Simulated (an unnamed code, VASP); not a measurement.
Two plane-wave programs on PtSe

```
CELL_PARAMETERS angstrom
3.70187 0.00000 0.00000
-1.85094 3.20591 0.00000
0.00000 0.00000 3.61284
ATOMIC_POSITIONS crystal
Pt 0.00000 0.00000 0.00000
Se 0.66667 0.33333 0.50000
```

Alike in both runs: task single point; functional PBE-based screened hybrid with a share of 0.25 of exact exchange and HFSCREEN = 0.2; k mesh 4 × 4 × 4; occupations fermi-dirac, width 0.05 eV; no spin polarisation.

```csv
,VASP,unnamed code
version,VASP 6.6.1,unnamed code
potentials or method,"VASP PAW PBE potentials, release 64 (Pt, Se)",unnamed-code PAW
plane-wave cutoff (eV),400,420
valence electrons in the cell,16,34
```

The unnamed code gave:

* gap on the k mesh at the Fermi level (eV): none
* pressure (GPa): -15.5
* traceless stress, the component that is largest in VASP (GPa): -3.83

Problem. What did VASP give for the same quantities?

Solution. gap on the k mesh at the Fermi level (eV): none; pressure (GPa): -15.6; traceless stress, the component that is largest in VASP (GPa): -3.85.

VASP's potentials were made for PBE, not for PBE-based screened hybrid. A gap of «none» marks a metal or a gap that the smearing closes. VASP's potentials hold 16 valence electrons a cell and the unnamed code's 34, so a difference there can come from the potentials and not from the codes.

The k mesh is coarse, so the values compare programs but aren't converged. Spin-orbit coupling is off throughout.

Run times:

|  | VASP | unnamed code |
| --- | --- | --- |
| wall time | not given | 20 s |
| run on | 1 core | 2 threads |
| processor | Intel Xeon Platinum 8488C (Sapphire Rapids) | AMD EPYC 7R13 (Zen 3) |
| GPUs | none | 1 NVIDIA H100 GPU |
| launch command | `mpirun -np 1 vasp_std > vasp.out` | not recorded |

Each time is that of a single run on a host shared with other jobs, which can slow it. A time includes anything else that the run computed. The unnamed code was a development build. These times show the scale of the cost.
